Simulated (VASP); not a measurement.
# Li4O in VASP: single point with r2SCAN

Aim: the single point of Li4O with r2SCAN.

Program: VASP 6.6.1. These are calculated values, not measurements. Logs are shortened: lines on timing, memory, paths and dates and some standing lists are left out, and cuts for length are marked.

## Step 1: The cell of the first run

The cell holds a slab with vacuum, 5 atoms: a = 3.093 Å, b = 3.093 Å, c = 26.596 Å, α = 90.00°, β = 90.00°, γ = 120.00°.

## Step 2: Single point, r2SCAN

POSCAR

```
Li4O
1.0
    3.0926129057      0.0000000000      0.0000000000
   -1.5463064529      2.6782813404      0.0000000000
    0.0000000000      0.0000000000     26.5962151022
Li O
4 1
Direct
    0.6666666666      0.3333333333      0.3195943471
    0.3333333334      0.6666666667      0.4147985591
    0.6613389743      0.3226779487      0.5260541369
    0.3278368321      0.6556736642      0.5763751970
   -0.0055414431     -0.0110828862      0.5517740784
```

INCAR.step1

```
PREC = Accurate ; ENCUT = 1100
ISMEAR = 0 ; SIGMA = 0.1
LREAL = F ; LASPH = T
NELM = 120 ; LDIPOL = T
IDIPOL = 3 ; DIPOL = 0.5 0.5 0.478
NBANDS = 17 ; GGA = PE
ALGO = Normal ; EDIFF = 1E-5
LWAVE = T ; LCHARG = F
GGA_COMPAT = F ; NELMDL = -8
```

INCAR.step2

```
PREC = Accurate ; ENCUT = 1100
EDIFF = 1E-6 ; ISMEAR = 0
SIGMA = 0.1 ; LREAL = F
LASPH = T ; NELM = 120
ALGO = Normal ; ISIF = 2
LWAVE = F ; LCHARG = F
LDIPOL = T ; IDIPOL = 3
DIPOL = 0.5 0.5 0.478 ; METAGGA = R2SCAN
LMIXTAU = T ; NBANDS = 17
ISTART = 1 ; GGA_COMPAT = F
```

KPOINTS

```
Automatic mesh
0
Gamma
  9 9 1
```

Potentials or basis: VASP PAW PBE potentials, release 64 (Li_sv, O_h).

Run with:

```console
cat potpaw_PBE.64/Li_sv/POTCAR potpaw_PBE.64/O_h/POTCAR > POTCAR
cp INCAR.step1 INCAR
mpirun -np 1 vasp_std > vasp.out
cp INCAR.step2 INCAR
mpirun -np 1 vasp_std > vasp.out
```

OUTCAR:

```text
PREC = Accurate
   ENCUT = 1100
   EDIFF = 1E-6
   ISMEAR = 0
   LREAL = F
   LASPH = T
   NELM = 120
   ISIF = 2
   METAGGA = R2SCAN
   ISTART = 1

 ion  position               nearest neighbor table
   1  0.667  0.333  0.320-
   2  0.333  0.667  0.415-
   3  0.661  0.323  0.526-   5 1.91   5 1.91   5 1.91   4 2.23   4 2.23   4 2.23
   4  0.328  0.656  0.576-   5 1.90   5 1.90   5 1.90   3 2.23   3 2.23   3 2.23
   5  0.994  0.989  0.552-   4 1.90   4 1.90   4 1.90   3 1.91   3 1.91   3 1.91

  LATTYP: Found a hexagonal cell.
 ALAT       =     3.0926129057
 C/A-ratio  =     8.5999172587

  Lattice vectors:

 A1 = (   3.0926129057,   0.0000000000,   0.0000000000)
 A2 = (  -1.5463064529,   2.6782813404,   0.0000000000)
 A3 = (   0.0000000000,   0.0000000000,  26.5962151022)

Analysis of symmetry for initial positions (statically):
=====================================================================
 Subroutine PRICEL returns:
 Original cell was already a primitive cell.

 Routine SETGRP: Setting up the symmetry group for a
 hexagonal supercell.

 Subroutine GETGRP returns: Found  2 space group operations
 (whereof  2 operations were pure point group operations)
 out of a pool of 24 trial point group operations.

The static configuration has the point symmetry C_1h.

Analysis of symmetry for dynamics (positions and initial velocities):
=====================================================================
 Subroutine PRICEL returns:
 Original cell was already a primitive cell.

 Routine SETGRP: Setting up the symmetry group for a
 hexagonal supercell.

 Subroutine GETGRP returns: Found  2 space group operations
 (whereof  2 operations were pure point group operations)
 out of a pool of 24 trial point group operations.

The dynamic configuration has the point symmetry C_1h.

 Subroutine INISYM returns: Found  2 space group operations
 (whereof  2 operations are pure point group operations),
 and found     1 'primitive' translations

----------------------------------------------------------------------------------------

                                     Primitive cell

  volume of cell :     220.2935

  direct lattice vectors                    reciprocal lattice vectors
     3.092612906  0.000000000  0.000000000     0.323351170  0.186686885  0.000000000
    -1.546306453  2.678281340  0.000000000     0.000000000  0.373373770  0.000000000
     0.000000000  0.000000000 26.596215102     0.000000000  0.000000000  0.037599335

[... 98 lines left out ...]
   PSTRESS=    0.0 pullay stress
   NELECT =      18.0000    total number of electrons
   NUPDOWN=      -1.0000    fix difference up-down
   EMIN   =  10.00;   EMAX   =-10.00  energy-range for DOS
   EFERMI =   0.00;   METHOD = LEGACY
   ISMEAR =     0;   SIGMA  =   0.10  broadening in eV -4-tet -1-fermi 0-gaus
   EFERMI_NEDOS =   21; number of points for ismear=-14 and -15
   IALGO  =     38    algorithm
   IMIX   =      4    mixing-type and parameters
     AMIX     =   0.40;   BMIX     =  1.00
     AMIX_MAG =   1.60;   BMIX_MAG =  1.00
  volume/ion in A,a.u.               =      44.06       297.32
  Fermi-wavevector in a.u.,A,eV,Ry     =   0.710393  1.342447  6.866285  0.504658
  Thomas-Fermi vector in A             =   1.797228
   LORBIT       =      0    0 simple, 1 ext, 2 COOP (PROOUT), +10 PAW based schemes
   METAGGA = R2SCAN    functional components
   LHFCALC =     F    Hartree Fock is set to
   AEXX    =    0.0000 exact exchange contribution
   IVDW    =     0    specifies the selected vdW correction
   LEPSILON=     F    determine dielectric tensor
   LRPA    =     F    only Hartree local field effects (RPA)
 non-spin polarized calculation
 Gauss-broadening in eV      SIGMA  =   0.10
  energy-cutoff  :     1100.00
  volume of cell :      220.29
 maximum number of plane-waves:     18389
 NGX is ok and might be reduce to    36

 number of electron      18.0000003 magnetization

 dipolmoment           0.000000      0.000000     -0.035693 electrons x Angstroem

 Free energy of the ion-electron system (eV)
  ---------------------------------------------------
  ext. energy  EPLUGINS =         0.00000000
  ---------------------------------------------------
  free energy    TOTEN  =       -20.50313442 eV

  energy without entropy =      -20.49918750  energy(sigma->0) =      -20.50116096

 E-fermi :  -1.4726     XC(G=0):  -3.1577

 val. band max:       -1.6204006670   @ k =   0.4444  -0.0000   0.0000
 cond. band min:      -1.3788017752   @ k =  -0.1111   0.3333   0.0000
 fundamental gap:      0.2415988917
 Fermi energy:        -1.4725624892

 k-point     1 :       0.0000    0.0000    0.0000
  band No.  band energies     occupation
      1     -50.1065      2.00000
      2     -50.0317      2.00000
      3     -47.3045      2.00000
      4     -47.0832      2.00000
      5     -19.0528      2.00000
      6      -4.9826      2.00000
[... 457 lines left out ...]
      4     -47.1438      2.00000
      5     -18.8783      2.00000
      6      -4.7712      2.00000
[... 9 lines left out ...]
     16       5.9447      0.00000
     17       6.2398      0.00000

 [... further k-points ...]

------------------------ aborting loop because EDIFF is reached ----------------------------------------

 vacuum level on the upper side and lower side of the slab       (xc-potential included)        -0.371         0.401

  FORCE on cell =-STRESS in cart. coord.  units (eV):
  Direction    XX          YY          ZZ          XY          YZ          ZX
  --------------------------------------------------------------------------------------
  -------------------------------------------------------------------------------------
  Total        0.0397657      0.0429043     -0.4941940     -0.0000000     -0.0003051      0.0000000
  in kB        0.2892130      0.3120400     -3.5942346     -0.0000000     -0.0022189      0.0000000
  external PRESSURE =      -0.9976605 kB  Pullay stress =       0.0000000 kB

 VOLUME and BASIS-vectors are now :
 -----------------------------------------------------------------------------
  energy-cutoff  :     1100.00
  volume of cell :      220.29
      direct lattice vectors                 reciprocal lattice vectors
     3.092612906  0.000000000  0.000000000     0.323351170  0.186686885  0.000000000
    -1.546306453  2.678281340  0.000000000     0.000000000  0.373373770  0.000000000
     0.000000000  0.000000000 26.596215102     0.000000000  0.000000000  0.037599335

 POSITION                                       TOTAL-FORCE (eV/Angst)
 -----------------------------------------------------------------------------------
      1.54631      0.89276      8.50000         0.000000     -0.003111      0.234364
      0.00000      1.78552     11.03207         0.000000     -0.003824     -0.242468
      1.54631      0.86422     13.99105         0.000000     -0.008241     -0.032520
     -0.00000      1.75608     15.32940        -0.000000      0.012421      0.052264
      1.54631      2.64860     14.67510        -0.000000      0.002756     -0.011640
 -----------------------------------------------------------------------------------
    total drift:                                0.000001      0.015630      0.015112

  FREE ENERGIE OF THE ION-ELECTRON SYSTEM (eV)
  ---------------------------------------------------
  free  energy   TOTEN  =       -20.5031344192 eV

  energy  without entropy=      -20.4991875048  energy(sigma->0) =      -20.50116096

 vacuum level on the upper side and lower side of the slab         1.033         1.815
```

OUTCAR.step1:

```text
PREC = Accurate
   ENCUT = 1100
   ISMEAR = 0
   LREAL = F
   LASPH = T
   NELM = 120
   GGA = PE
[... 719 lines left out ...]
     -0.00000      1.75608     15.32940        -0.000000      0.000108      0.082159
      1.54631      2.64860     14.67510        -0.000000      0.004807      0.030982
 -----------------------------------------------------------------------------------
    total drift:                                0.000000     -0.000065      0.000193

  FREE ENERGIE OF THE ION-ELECTRON SYSTEM (eV)
  ---------------------------------------------------
  free  energy   TOTEN  =       -17.2174731212 eV

  energy  without entropy=      -17.2125673451  energy(sigma->0) =      -17.21502023

 vacuum level on the upper side and lower side of the slab         0.829         1.575
```

OSZICAR.step1:

```text
N       E                     dE             d eps       ncg     rms          rms(c)
DAV:   1     0.173276998511E+03    0.17328E+03   -0.10772E+04   850   0.146E+03
DAV:   2     0.364304806511E+02   -0.13685E+03   -0.12341E+03  1113   0.328E+02
DAV:   3    -0.141102930043E+02   -0.50541E+02   -0.49637E+02  1436   0.106E+02
DAV:   4    -0.219330679929E+02   -0.78228E+01   -0.78049E+01  1627   0.498E+01
[... 17 lines left out ...]
DAV:  22    -0.172173677248E+02   -0.13969E-03   -0.29491E-05   923   0.225E-02    0.346E-03
DAV:  23    -0.172174162606E+02   -0.48536E-04   -0.73381E-06   800   0.116E-02    0.258E-03
DAV:  24    -0.172174546069E+02   -0.38346E-04   -0.75779E-06   778   0.840E-03    0.195E-03
DAV:  25    -0.172174656208E+02   -0.11014E-04   -0.16243E-06   838   0.592E-03    0.692E-04
DAV:  26    -0.172174731212E+02   -0.75004E-05   -0.10058E-06   767   0.340E-03
   1 F= -.17217473E+02 E0= -.17215020E+02  d E =-.490578E-02
```

It took 26 min on 1 thread of AMD EPYC 9R45 (Zen 5), shared host; peak memory 0.95 GiB.

Results:

```
Free energy            : -20.5031 eV
Largest force          : 0.242 eV/Å
Band gap on the k mesh : zero (bands 9 and 10 overlap by 3.17 eV)
```

Forces in eV/Å, atoms in the order of the input:
```
Li   0.000 -0.003  0.234
Li   0.000 -0.004 -0.242
Li   0.000 -0.008 -0.033
Li   0.000  0.012  0.052
O    0.000  0.003 -0.012
```

Levels at points of the mesh, in eV from the Fermi level:
| k point | band 5 | band 6 | band 7 | band 8 | band 9 | band 10 | band 11 | band 12 | band 13 | band 14 |
| --- | --- | --- | --- | --- | --- | --- | --- | --- | --- | --- |
| (0.00, 0.00, 0.00) | -17.58 | -3.51 | -2.93 | -1.32 | -1.32 | -1.28 | 0.17 | 1.88 | 2.85 | 3.31 |

Caveat: the PAW data sets were made with another functional, which shifts forces and pressure a little.

The gap in the log of VASP goes by the Fermi energy; the results here count the filled bands.